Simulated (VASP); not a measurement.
# Co2WCl6 (Fm-3m) in VASP: single point with PBEsol

Aim: the single point of Co2WCl6 with PBEsol.

All numbers are computed with VASP 6.6.1; they aren't measurements. Logs are shortened: lines on timing, memory, paths and dates and some standing lists are left out, and cuts for length are marked.

## (1) The cell of the first run

The structure is cubic, space group Fm-3m (No. 225). Conventional cell: a = 9.176 Å, b = 9.176 Å, c = 9.176 Å, α = 90.00°, β = 90.00°, γ = 90.00°. W (site symmetry m-3m) has 6 Cl at 2.17 Å within 2.9 Å. Co (site symmetry -43m) has 12 Cl at 3.25 Å and 4 W at 3.97 Å within 4.3 Å. Cl (site symmetry 4mm) has 1 W at 2.17 Å within 2.9 Å.

## (2) Single point, PBEsol

Contents of POSCAR:

```
Co2WCl6
1.0
    0.0000000000      4.5879510000      4.5879510000
    4.5879510000      0.0000000000      4.5879510000
    4.5879510000      4.5879510000      0.0000000000
W Co Cl
1 2 6
Direct
    0.0000000000      0.0000000000      0.0000000000
    0.2500000000      0.2500000000      0.2500000000
    0.7500000000      0.7500000000      0.7500000000
    0.2370000000      0.7630000000      0.7630000000
    0.7630000000      0.2370000000      0.7630000000
    0.7630000000      0.2370000000      0.2370000000
    0.2370000000      0.7630000000      0.2370000000
    0.7630000000      0.7630000000      0.2370000000
    0.2370000000      0.2370000000      0.7630000000
```

Contents of INCAR.step1:

```
SYSTEM = Co2WCl6
ALGO = Normal ; EDIFF = 1E-6
ENCUT = 520 ; GGA = PS
ISIF = 2 ; ISMEAR = -1
LASPH = .True. ; LCHARG = .True.
LMAXMIX = 4 ; LREAL = .False.
LWAVE = .False. ; NBANDS = 47
NELM = 60 ; PREC = Accurate
SIGMA = 0.1
```

Contents of KPOINTS.step1:

```
k-points
0
Gamma
  7 7 7
  0 0 0
```

Contents of INCAR.step2:

```
SYSTEM = Co2WCl6
ALGO = Normal ; EDIFF = 1E-6
ENCUT = 520 ; GGA = PS
ICHARG = 11 ; ISIF = 2
ISMEAR = -5 ; LASPH = .True.
LCHARG = .False. ; LMAXMIX = 4
LORBIT = 11 ; LREAL = .False.
LWAVE = .False. ; NEDOS = 1001
NELM = 60 ; PREC = Accurate
SIGMA = 0.1
```

Contents of KPOINTS.step2:

```
k-points
0
Gamma
  11 11 11
  0 0 0
```

Potentials or basis: VASP PAW PBE potentials, release 64 (W_sv, Co, Cl).

On the command line:

```
$ cat potpaw_PBE.64/W_sv/POTCAR potpaw_PBE.64/Co/POTCAR potpaw_PBE.64/Cl/POTCAR > POTCAR
$ cp INCAR.step1 INCAR
$ cp KPOINTS.step1 KPOINTS
$ mpirun -np 1 vasp_std > vasp.out
$ cp INCAR.step2 INCAR
$ cp KPOINTS.step2 KPOINTS
$ mpirun -np 1 vasp_std > vasp.out
```

OUTCAR:

```text
SYSTEM = Co2WCl6
   EDIFF = 1E-6
   ENCUT = 520
   GGA = PS
   ICHARG = 11
   ISIF = 2
   ISMEAR = -5
   LASPH = .True.
   LORBIT = 11
   LREAL = .False.
   NELM = 60
   PREC = Accurate

 ion  position               nearest neighbor table
   1  0.000  0.000  0.000-   4 2.17   5 2.17   6 2.17   7 2.17   8 2.17   9 2.17
   2  0.250  0.250  0.250-
   3  0.750  0.750  0.750-
   4  0.237  0.763  0.763-   1 2.17
   5  0.763  0.237  0.763-   1 2.17
   6  0.763  0.237  0.237-   1 2.17
   7  0.237  0.763  0.237-   1 2.17
   8  0.763  0.763  0.237-   1 2.17
   9  0.237  0.237  0.763-   1 2.17

  LATTYP: Found a face centered cubic cell.
 ALAT       =     9.1759020000

  Lattice vectors:

 A1 = (   0.0000000000,   4.5879510000,   4.5879510000)
 A2 = (   4.5879510000,   0.0000000000,   4.5879510000)
 A3 = (   4.5879510000,   4.5879510000,   0.0000000000)

Analysis of symmetry for initial positions (statically):
=====================================================================
 Subroutine PRICEL returns:
 Original cell was already a primitive cell.

 Routine SETGRP: Setting up the symmetry group for a
 face centered cubic supercell.

 Subroutine GETGRP returns: Found 48 space group operations
 (whereof 48 operations were pure point group operations)
 out of a pool of 48 trial point group operations.

The static configuration has the point symmetry O_h .

Analysis of symmetry for dynamics (positions and initial velocities):
=====================================================================
 Subroutine PRICEL returns:
 Original cell was already a primitive cell.

 Routine SETGRP: Setting up the symmetry group for a
 face centered cubic supercell.

 Subroutine GETGRP returns: Found 48 space group operations
 (whereof 48 operations were pure point group operations)
 out of a pool of 48 trial point group operations.

The dynamic configuration has the point symmetry O_h .

 Subroutine INISYM returns: Found 48 space group operations
 (whereof 48 operations are pure point group operations),
 and found     1 'primitive' translations

----------------------------------------------------------------------------------------

                                     Primitive cell

  volume of cell :     193.1463

  direct lattice vectors                    reciprocal lattice vectors
     0.000000000  4.587951000  4.587951000    -0.108981112  0.108981112  0.108981112
[... 117 lines left out ...]
   ISMEAR =    -5;   SIGMA  =   0.10  broadening in eV -4-tet -1-fermi 0-gaus
   EFERMI_NEDOS =   21; number of points for ismear=-14 and -15
   IALGO  =     38    algorithm
   IMIX   =      4    mixing-type and parameters
     AMIX     =   0.40;   BMIX     =  1.00
     AMIX_MAG =   1.60;   BMIX_MAG =  1.00
  volume/ion in A,a.u.               =      21.46       144.82
  Fermi-wavevector in a.u.,A,eV,Ry     =   1.189022  2.246926 19.235561  1.413774
  Thomas-Fermi vector in A             =   2.325139
   LORBIT       =     11    0 simple, 1 ext, 2 COOP (PROOUT), +10 PAW based schemes
   GGA     = PS    functional components
   LHFCALC =     F    Hartree Fock is set to
   AEXX    =    0.0000 exact exchange contribution
   IVDW    =     0    specifies the selected vdW correction
   LEPSILON=     F    determine dielectric tensor
   LRPA    =     F    only Hartree local field effects (RPA)
 non-spin polarized calculation
 Fermi weights with tetrahedron method with Bloechl corrections
  energy-cutoff  :      520.00
  volume of cell :      193.15
 maximum number of plane-waves:      5218

 number of electron      73.9999993 magnetization

 Free energy of the ion-electron system (eV)
  ---------------------------------------------------
  ext. energy  EPLUGINS =         0.00000000
  ---------------------------------------------------
  free energy    TOTEN  =       -35.86153568 eV

  energy without entropy =      -35.86153568  energy(sigma->0) =      -35.86153568

 E-fermi :   4.2490     XC(G=0):  -9.6851

 val. band max:        4.2504976237   @ k =   0.4545   0.1818   0.0000
 cond. band min:       4.2418285001   @ k =   0.3636   0.0000   0.0000
 fundamental gap:     -0.0086691237
 Fermi energy:         4.2490255516

 k-point     1 :       0.0000    0.0000    0.0000
  band No.  band energies     occupation
      1     -70.7204      2.00000
      2     -35.1910      2.00000
      3     -35.1910      2.00000
      4     -35.1910      2.00000
      5     -13.1747      2.00000
      6     -11.9048      2.00000
[... 1117 lines left out ...]
     43       5.3051      0.00000
     44       9.1356      0.00000

 [... further k-points ...]
[... 5 lines left out ...]
  --------------------------------------------------------------------------------------
  -------------------------------------------------------------------------------------
  Total       25.0112258     25.0112258     25.0112258      0.0000000      0.0000000      0.0000000
  in kB      207.4718838    207.4718838    207.4718838      0.0000000      0.0000000      0.0000000
  external PRESSURE =     207.4718838 kB  Pullay stress =       0.0000000 kB

 VOLUME and BASIS-vectors are now :
 -----------------------------------------------------------------------------
  energy-cutoff  :      520.00
  volume of cell :      193.15
      direct lattice vectors                 reciprocal lattice vectors
     0.000000000  4.587951000  4.587951000    -0.108981112  0.108981112  0.108981112
     4.587951000  0.000000000  4.587951000     0.108981112 -0.108981112  0.108981112
     4.587951000  4.587951000  0.000000000     0.108981112  0.108981112 -0.108981112

 POSITION                                       TOTAL-FORCE (eV/Angst)
 -----------------------------------------------------------------------------------
      0.00000      0.00000      0.00000         0.000000     -0.000000     -0.000000
      2.29398      2.29398      2.29398         0.000000      0.000000      0.000000
      6.88193      6.88193      6.88193        -0.000000      0.000000     -0.000000
      7.00121      4.58795      4.58795        -3.641690     -0.000000      0.000000
      4.58795      7.00121      4.58795         0.000000     -3.641690      0.000000
      2.17469      4.58795      4.58795         3.641690     -0.000000      0.000000
      4.58795      2.17469      4.58795         0.000000      3.641690      0.000000
      4.58795      4.58795      7.00121         0.000000     -0.000000     -3.641690
      4.58795      4.58795      2.17469         0.000000     -0.000000      3.641690
 -----------------------------------------------------------------------------------
    total drift:                                0.000000      0.000000      0.000000

  FREE ENERGIE OF THE ION-ELECTRON SYSTEM (eV)
  ---------------------------------------------------
  free  energy   TOTEN  =       -35.8615356798 eV

  energy  without entropy=      -35.8615356798  energy(sigma->0) =      -35.86153568

 total charge

# of ion       s       p       d       tot
------------------------------------------
    1        2.398   6.517   3.418  12.332
    2        0.135   0.043   7.570   7.748
    3        0.135   0.043   7.570   7.748
    4        1.605   3.504   0.000   5.109
    5        1.605   3.504   0.000   5.109
    6        1.605   3.504   0.000   5.109
    7        1.605   3.504   0.000   5.109
    8        1.605   3.504   0.000   5.109
    9        1.605   3.504   0.000   5.109
--------------------------------------------------
tot         12.300  27.624  18.557  58.481
```

OSZICAR.step1:

```text
N       E                     dE             d eps       ncg     rms          rms(c)
DAV:   1     0.749119609916E+03    0.74912E+03   -0.32747E+04  1920   0.154E+03
DAV:   2     0.613716309958E+02   -0.68775E+03   -0.65287E+03  2021   0.393E+02
DAV:   3    -0.341612511519E+02   -0.95533E+02   -0.91379E+02  2402   0.151E+02
DAV:   4    -0.385430281907E+02   -0.43818E+01   -0.42722E+01  2208   0.334E+01
[... 10 lines left out ...]
DAV:  15    -0.364548956038E+02    0.10541E-02   -0.56000E-03  2530   0.362E-01    0.294E-01
DAV:  16    -0.364546607751E+02    0.23483E-03   -0.94258E-04  2651   0.166E-01    0.135E-01
DAV:  17    -0.364545647247E+02    0.96050E-04   -0.18612E-04  2617   0.679E-02    0.707E-02
DAV:  18    -0.364545517264E+02    0.12998E-04   -0.27843E-05  2385   0.354E-02    0.198E-02
DAV:  19    -0.364545510721E+02    0.65433E-06   -0.55891E-06  1591   0.117E-02
   1 F= -.36454551E+02 E0= -.36005018E+02  d E =-.899065E+00
```

It took 7.8 min on 1 thread of Intel Xeon Platinum 8259CL at 2.50GHz (Skylake/Cascade Lake), shared host; peak memory 0.57 GiB.

What came out:

| Property | Result |
| --- | --- |
| Valence electrons inside the program's atomic spheres | W 12.33; Co 7.75; Cl 5.11 |

Caveat: the PAW data sets were made with another functional, which shifts forces and pressure a little; spin-orbit coupling is left out, which moves the levels of the heavy elements; the run has no spin polarisation; semilocal functionals often make such compounds metallic where correlation or magnetic order opens a gap, which also shifts bond lengths. Spin polarisation is off, so any magnetic state and its effect on volume and gap are missing.
